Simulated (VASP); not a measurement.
# Al7Co8 (P1) in VASP: a series of runs

Runs on Al7Co8. Level: PBE. Tasks: relaxation of cell and atoms, single point.

All numbers are computed with VASP 6.6.1; they aren't measurements. Logs are shortened: lines on timing, memory, paths and dates and some standing lists are left out, and cuts for length are marked.

### 1 The cell of the first run

The typed cell holds 15 atoms: a = 5.704 Å, b = 6.377 Å, c = 6.377 Å, α = 78.46°, β = 63.43°, γ = 63.43°.

### 2 Relaxation of cell and atoms, PBE, collinear spin, ferromagnetic start

INCAR reads:

```
PREC     = Accurate       # precision mode
ENCUT    = 600            # plane-wave cutoff, eV
EDIFF    = 1E-7           # SCF threshold, eV
ISMEAR   = 0              # smearing method
SIGMA    = 0.1            # smearing width, eV
LREAL    = F              # projectors in reciprocal space
LASPH    = T              # aspherical terms in the spheres
NELM     = 200            # most SCF steps
ALGO     = Normal         # electronic algorithm
ISIF     = 3              # what is computed and relaxed
LWAVE    = F              # write WAVECAR
LCHARG   = F              # write CHGCAR
ISPIN    = 2              # spin polarisation
MAGMOM   = 0 0 0 0 0 0 0 3 3 3 3 3 3 3 3 # initial moments
LORBIT   = 11             # projections on sites
LMAXMIX  = 4              # l up to which the mixer works
GGA      = PE             # functional
IBRION   = 2              # ionic algorithm
NSW      = 70             # ionic steps
EDIFFG   = -0.04          # ionic threshold
ISYM     = 0            
GGA_COMPAT= F            
NELMIN   = 4
```

KPOINTS reads:

```
Automatic mesh
0
Gamma
  3 2 2
  0 0.5 0.5
```

POSCAR reads:

```
Al7Co8
1.0
    0.0000000000      0.0000000000     -5.7038048229
    5.7038048229      0.0000000000     -2.8519024114
    0.0000000000     -5.7038048229     -2.8519024114
Al Co
7 8
Direct
    0.4998828244      0.5012228633      0.5022052325
    0.2510848109      0.5011069319      0.9986361612
    0.7455392687      0.4974694608      0.0023603213
    0.2579912805      0.9985969440      0.4970527326
    0.7501400895      0.9978607816      0.5031884147
    0.4955051022      0.0045617397      0.9955140507
    0.0059872609      0.0000079949      0.0023073110
    0.4948078165      0.2509199748      0.2530169961
    0.9939453101      0.2538214210      0.2529599040
    0.2526429797      0.2476292849      0.7506360096
    0.7468765218      0.2577023147      0.7563324376
    0.2532395205      0.7522822753      0.2436343384
    0.7524781831      0.7481964944      0.2468917310
    0.4976565622      0.7503184060      0.7550601665
    0.0053633433      0.7512318136      0.7481077010
```

Potentials or basis: VASP PAW PBE potentials, release 64 (Al, Co).

On the command line:

```console
$ cat potpaw_PBE.64/Al/POTCAR potpaw_PBE.64/Co/POTCAR > POTCAR
$ mpirun -np 1 vasp_std > vasp.out
```

OUTCAR:

```text
PREC = Accurate
   ENCUT = 600
   EDIFF = 1E-7
   ISMEAR = 0
   LREAL = F
   LASPH = T
   NELM = 200
   ISIF = 3
   ISPIN = 2
   LORBIT = 11
   GGA = PE
   IBRION = 2
   NSW = 70
   EDIFFG = -0.04
   ISYM = 0
   NELMIN = 4

 ion  position               nearest neighbor table
   1  0.500  0.501  0.502-   9 2.44  15 2.45  11 2.47  14 2.47  13 2.47  10 2.48   8 2.48  12 2.50
                             2 2.83   4 2.84   3 2.85   5 2.87
   2  0.251  0.501  0.999-  11 2.43  14 2.44  13 2.46  12 2.46  15 2.46   8 2.47  10 2.47   9 2.49
                             3 2.82   1 2.83   6 2.83   7 2.85   3 2.88
   3  0.746  0.497  0.002-  11 2.40  12 2.44  14 2.45   8 2.46   9 2.46  13 2.47  10 2.50  15 2.53
                             2 2.82   7 2.84   1 2.85   2 2.88   6 2.89
   4  0.258  0.999  0.497-   8 2.43  13 2.45  10 2.47  15 2.47  14 2.47  12 2.48   9 2.50  11 2.54
                             5 2.82   1 2.84   6 2.86   5 2.88   7 2.88
   5  0.750  0.998  0.503-  15 2.46  10 2.46  14 2.47   9 2.48  12 2.49  13 2.49   8 2.49  11 2.52
                             6 2.81   4 2.82   7 2.86   1 2.87   4 2.88
   6  0.496  0.005  0.996-  10 2.41  14 2.44  12 2.45  11 2.47   9 2.49   8 2.49  15 2.50  13 2.51
                             7 2.79   5 2.81   2 2.83   4 2.86   3 2.89   7 2.92
   7  0.006  0.000  0.002-  12 2.41  14 2.44  10 2.45   9 2.45  13 2.48  15 2.49  11 2.49   8 2.51
                             6 2.79   3 2.84   2 2.85   5 2.86   4 2.88   6 2.92
   8  0.495  0.251  0.253-   4 2.43   3 2.46   2 2.47   1 2.48   6 2.49   5 2.49   7 2.51  11 2.83
                            10 2.84   9 2.85   9 2.86  12 2.86  13 2.87
   9  0.994  0.254  0.253-   1 2.44   7 2.45   3 2.46   5 2.48   6 2.49   2 2.49   4 2.50  13 2.82
                             8 2.85   8 2.86  12 2.86  10 2.87  11 2.87
  10  0.253  0.248  0.751-   6 2.41   7 2.45   5 2.46   4 2.47   2 2.47   1 2.48   3 2.50  14 2.84
                             8 2.84  11 2.84  11 2.86   9 2.87  15 2.87
  11  0.747  0.258  0.756-   3 2.40   2 2.43   1 2.47   6 2.47   7 2.49   5 2.52   4 2.54  14 2.81
                             8 2.83  10 2.84  10 2.86   9 2.87  15 2.89
  12  0.253  0.752  0.244-   7 2.41   3 2.44   6 2.45   2 2.46   4 2.48   5 2.49   1 2.50  14 2.79
                            13 2.85  13 2.86   8 2.86   9 2.86  15 2.88
  13  0.752  0.748  0.247-   4 2.45   2 2.46   3 2.47   1 2.47   7 2.48   5 2.49   6 2.51   9 2.82
                            15 2.85  12 2.85  12 2.86   8 2.87  14 2.90
  14  0.498  0.750  0.755-   6 2.44   7 2.44   2 2.44   3 2.45   5 2.47   1 2.47   4 2.47  12 2.79
                            11 2.81  15 2.83  10 2.84  15 2.88  13 2.90
  15  0.005  0.751  0.748-   1 2.45   5 2.46   2 2.46   4 2.47   7 2.49   6 2.50   3 2.53  14 2.83
                            13 2.85  10 2.87  12 2.88  14 2.88  11 2.89

IMPORTANT INFORMATION: All symmetrisations will be switched off!
NOSYMM: (Re-)initialisation of all symmetry stuff for point group C_1.

----------------------------------------------------------------------------------------

                                     Primitive cell

  volume of cell :     185.5641

  direct lattice vectors                    reciprocal lattice vectors
     0.000000000  0.000000000 -5.703804823    -0.087660784  0.087660784 -0.175321567
     5.703804823  0.000000000 -2.851902411     0.175321567  0.000000000  0.000000000
     0.000000000 -5.703804823 -2.851902411     0.000000000 -0.175321567  0.000000000

  length of vectors
     5.703804823  6.377047657  6.377047657     0.214724190  0.175321567  0.175321567

  position of ions in fractional coordinates (direct lattice)
     0.499882824  0.501222863  0.502205233
     0.251084811  0.501106932  0.998636161
     0.745539269  0.497469461  0.002360321
     0.257991281  0.998596944  0.497052733
     0.750140090  0.997860782  0.503188415
     0.495505102  0.004561740  0.995514051
     0.005987261  0.000007995  0.002307311
     0.494807816  0.250919975  0.253016996
     0.993945310  0.253821421  0.252959904
     0.252642980  0.247629285  0.750636010
     0.746876522  0.257702315  0.756332438
     0.253239521  0.752282275  0.243634338
     0.752478183  0.748196494  0.246891731
     0.497656562  0.750318406  0.755060167
     0.005363343  0.751231814  0.748107701

  ion indices of the primitive-cell ions
   primitive index   ion index
                 1           1
                 2           2
                 3           3
                 4           4
                 5           5
                 6           6
                 7           7
                 8           8
                 9           9
                10          10
                11          11
                12          12
                13          13
                14          14
                15          15

----------------------------------------------------------------------------------------

 KPOINTS: Automatic mesh
[... 94 lines left out ...]
  Thomas-Fermi vector in A             =   2.431585
   LORBIT       =     11    0 simple, 1 ext, 2 COOP (PROOUT), +10 PAW based schemes
   GGA     = PE    functional components
   LHFCALC =     F    Hartree Fock is set to
   AEXX    =    0.0000 exact exchange contribution
   IVDW    =     0    specifies the selected vdW correction
   LEPSILON=     F    determine dielectric tensor
   LRPA    =     F    only Hartree local field effects (RPA)
 conjugate gradient relaxation of ions
 spin polarized calculation
 Gauss-broadening in eV      SIGMA  =   0.10
  energy-cutoff  :      600.00
  volume of cell :      185.56
 maximum number of plane-waves:      6202
 NGX is ok and might be reduce to    48

--------------------------------------- Ionic step        1  -------------------------------------------

 number of electron      93.0000003 magnetization       0.0005880

 number of electron      93.0000003 magnetization      -0.0002256

 Free energy of the ion-electron system (eV)
  ---------------------------------------------------
  ext. energy  EPLUGINS =         0.00000000
  ---------------------------------------------------
  free energy    TOTEN  =       -88.53842591 eV

  energy without entropy =      -88.49870128  energy(sigma->0) =      -88.51856359

------------------------ aborting loop because EDIFF is reached ----------------------------------------

  FORCE on cell =-STRESS in cart. coord.  units (eV):
  Direction    XX          YY          ZZ          XY          YZ          ZX
  --------------------------------------------------------------------------------------
  -------------------------------------------------------------------------------------
  Total       -4.7978236     -4.5576566     -3.4244112      0.3112018      0.0338566      0.0351512
  in kB      -41.4248446    -39.3512214    -29.5666771      2.6869444      0.2923208      0.3034986
  external PRESSURE =     -36.7809144 kB  Pullay stress =       0.0000000 kB
[... 132 lines left out ...]
  FREE ENERGIE OF THE ION-ELECTRON SYSTEM (eV)
  ---------------------------------------------------
  free  energy   TOTEN  =       -88.7060809310 eV

  energy  without entropy=      -88.6701507778  energy(sigma->0) =      -88.68811585

[... ionic steps 4 to 7 ...]

--------------------------------------- Ionic step        8  -------------------------------------------

 number of electron      93.0000003 magnetization       0.0000000

 number of electron      93.0000003 magnetization      -0.0000000
[... 99 lines left out ...]
 number of electron      93.0000003 magnetization      -0.0000000

 number of electron      93.0000003 magnetization       0.0000000

 Free energy of the ion-electron system (eV)
  ---------------------------------------------------
  ext. energy  EPLUGINS =         0.00000000
  ---------------------------------------------------
  free energy    TOTEN  =       -88.77499679 eV

  energy without entropy =      -88.73873355  energy(sigma->0) =      -88.75686517

 E-fermi :   9.4730     XC(G=0): -12.0845

 val. band max:        9.4224191614   @ k =   0.3333   0.2500   0.2500
 cond. band min:       9.5274253572   @ k =   0.3333  -0.2500   0.2500
 fundamental gap:      0.1050061957
 Fermi energy:         9.4730119204

 spin component 1

 k-point     1 :       0.0000    0.2500    0.2500
  band No.  band energies     occupation
      1      -0.3237      1.00000
      2       1.7960      1.00000
      3       2.1098      1.00000
      4       3.5456      1.00000
      5       4.0761      1.00000
      6       4.0928      1.00000
[... 355 lines left out ...]
     57      13.6567      0.00000
     58      14.2548      0.00000
 Fermi energy:         9.4730119204

 spin component 2

 k-point     1 :       0.0000    0.2500    0.2500
  band No.  band energies     occupation
      1      -0.3237      1.00000
      2       1.7960      1.00000
      3       2.1098      1.00000
      4       3.5456      1.00000
      5       4.0761      1.00000
      6       4.0928      1.00000
[... 355 lines left out ...]
     57      13.6567      0.00000
     58      14.2548      0.00000
 [bands above 58 left out]

------------------------ aborting loop because EDIFF is reached ----------------------------------------

  FORCE on cell =-STRESS in cart. coord.  units (eV):
  Direction    XX          YY          ZZ          XY          YZ          ZX
  --------------------------------------------------------------------------------------
  -------------------------------------------------------------------------------------
  Total        0.2215333      0.2673710      0.1777380      0.0130709     -0.0303387      0.0148037
  in kB        1.9729250      2.3811449      1.5828939      0.1164065     -0.2701893      0.1318388
  external PRESSURE =       1.9789879 kB  Pullay stress =       0.0000000 kB
[... 30 lines left out ...]
  FREE ENERGIE OF THE ION-ELECTRON SYSTEM (eV)
  ---------------------------------------------------
  free  energy   TOTEN  =       -88.7749967927 eV

  energy  without entropy=      -88.7387335482  energy(sigma->0) =      -88.75686517

 reached required accuracy - stopping structural energy minimisation

 total charge

# of ion       s       p       d       tot
------------------------------------------
    1        0.415   0.439   0.000   0.855
    2        0.409   0.437   0.000   0.846
    3        0.409   0.437   0.000   0.846
    4        0.409   0.437   0.000   0.846
    5        0.409   0.436   0.000   0.846
    6        0.396   0.431   0.000   0.827
    7        0.396   0.431   0.000   0.826
    8        0.434   0.473   7.485   8.393
    9        0.433   0.474   7.482   8.389
   10        0.434   0.474   7.486   8.394
   11        0.434   0.474   7.486   8.394
   12        0.434   0.474   7.486   8.395
   13        0.434   0.474   7.486   8.394
   14        0.434   0.474   7.486   8.394
   15        0.433   0.474   7.482   8.389
--------------------------------------------------
tot          6.314   6.838  59.880  73.032

 magnetization (x)

# of ion       s       p       d       tot
------------------------------------------
    1       -0.000  -0.000   0.000  -0.000
    2       -0.000  -0.000   0.000  -0.000
    3        0.000  -0.000   0.000  -0.000
    4       -0.000  -0.000   0.000  -0.000
    5       -0.000  -0.000   0.000  -0.000
    6        0.000  -0.000   0.000  -0.000
    7       -0.000  -0.000   0.000  -0.000
    8        0.000  -0.000  -0.000  -0.000
    9        0.000  -0.000   0.000   0.000
   10        0.000  -0.000  -0.000  -0.000
   11        0.000  -0.000  -0.000  -0.000
   12        0.000  -0.000  -0.000  -0.000
   13        0.000  -0.000  -0.000  -0.000
   14        0.000  -0.000  -0.000  -0.000
   15        0.000  -0.000   0.000   0.000
--------------------------------------------------
tot          0.000  -0.000  -0.000  -0.000
```

Run time: 28 min. Hardware: 1 thread of Intel Xeon 6975P-C (Granite Rapids), shared host; peak memory 0.55 GiB.

What came out:

```
Free energy                                           : -88.7750 eV
Relaxed volume                                        : 11.99 Å³/atom
Relaxed cell                                          : a = 5.667 Å, b = 6.307 Å, c = 6.306 Å, α = 78.47°, β = 63.30°, γ = 63.31°
Space group after relaxing (to 0.1 Å)                 : I4/mmm (No. 139)
Energy gained by relaxing                             : 15.8 meV/atom
Ionic steps                                           : 10
Pressure after relaxing                               : 0.2 GPa
Largest force after relaxing                          : 0.037 eV/Å
Net moment                                            : 0.00 μB per cell
Valence electrons inside the program's atomic spheres : Al 0.85, 0.83 (each value once); Co 8.39
```

Forces on the atoms (eV/Å):
```
Al  -0.002  0.001  0.004
Al   0.002  0.020  0.006
Al   0.003 -0.026  0.007
Al  -0.006  0.007 -0.008
Al   0.023  0.001 -0.002
Al  -0.010 -0.004 -0.013
Al  -0.002 -0.001  0.012
Co  -0.014  0.007  0.032
Co  -0.008  0.002 -0.015
Co  -0.009 -0.004  0.019
Co  -0.008 -0.024 -0.028
Co   0.005  0.000  0.018
Co   0.012  0.012 -0.021
Co   0.001  0.004 -0.030
Co   0.015  0.005  0.019
```

The path:
| step | energy change (eV) | largest force (eV/Å) | pressure (GPa) | volume (Å³) |
| --- | --- | --- | --- | --- |
| 1 | 0.0000 | 0.7311 | -3.68 | 185.56 |
| 2 | -0.1664 | 0.4020 | 2.55 | 178.04 |
| 3 | -0.1677 | 0.4222 | 2.03 | 178.60 |
| 4 | -0.2238 | 0.1980 | 0.09 | 180.20 |
| 5 | -0.2241 | 0.1913 | 0.01 | 180.31 |
| 6 | -0.2313 | 0.1084 | -0.21 | 180.43 |
| 7 | -0.2328 | 0.0840 | -0.34 | 180.52 |
| 8 | -0.2348 | 0.0603 | 0.27 | 179.82 |
| 9 | -0.2348 | 0.0595 | 0.35 | 179.75 |
| 10 | -0.2366 | 0.0374 | 0.20 | 179.90 |

Final structure:
```yaml
crystal:
  lattice:
    - [-0.00046, 0.00023, -5.66688]
    - [5.63489, 0.00656, -2.83298]
    - [-0.00668, -5.63358, -2.83322]
  atoms:
    - { symbol: Al, position: [0.50018, 0.50103, 0.50053] }
    - { symbol: Al, position: [0.25075, 0.50103, 0.00044] }
    - { symbol: Al, position: [0.75010, 0.50045, 0.00047] }
    - { symbol: Al, position: [0.25056, 0.00037, 0.50088] }
    - { symbol: Al, position: [0.74992, 0.00071, 0.50026] }
    - { symbol: Al, position: [0.49994, 0.00116, 0.00048] }
    - { symbol: Al, position: [0.00020, 0.00105, 0.00057] }
    - { symbol: Co, position: [0.49024, 0.25532, 0.25500] }
    - { symbol: Co, position: [0.00181, 0.25555, 0.25521] }
    - { symbol: Co, position: [0.24447, 0.25516, 0.74693] }
    - { symbol: Co, position: [0.75610, 0.25429, 0.74587] }
    - { symbol: Co, position: [0.24453, 0.74744, 0.25460] }
    - { symbol: Co, position: [0.75602, 0.74655, 0.25391] }
    - { symbol: Co, position: [0.50980, 0.74665, 0.74651] }
    - { symbol: Co, position: [0.99851, 0.74615, 0.74625] }
```

Levels at points of the mesh, in eV from the Fermi level:
Spin up:
| k point | band 44 | band 45 | band 46 | band 47 | band 48 | band 49 |
| --- | --- | --- | --- | --- | --- | --- |
| (0.00, 0.25, 0.25) | -0.26 | -0.23 | -0.15 | -0.08 | 0.56 | 0.64 |
Spin down:
```tsv
k point	band 42	band 43	band 44	band 45	band 46	band 47	band 48	band 49	band 50	band 51
(0.00, 0.25, 0.25)	-0.39	-0.28	-0.26	-0.23	-0.15	-0.08	0.56	0.64	0.87	0.95
```

Caveat: the k points lie up to 0.56 Å⁻¹ apart in the final cell; the moments typed at the start vanished in this run.

(Part 1 of 2 ends here.)
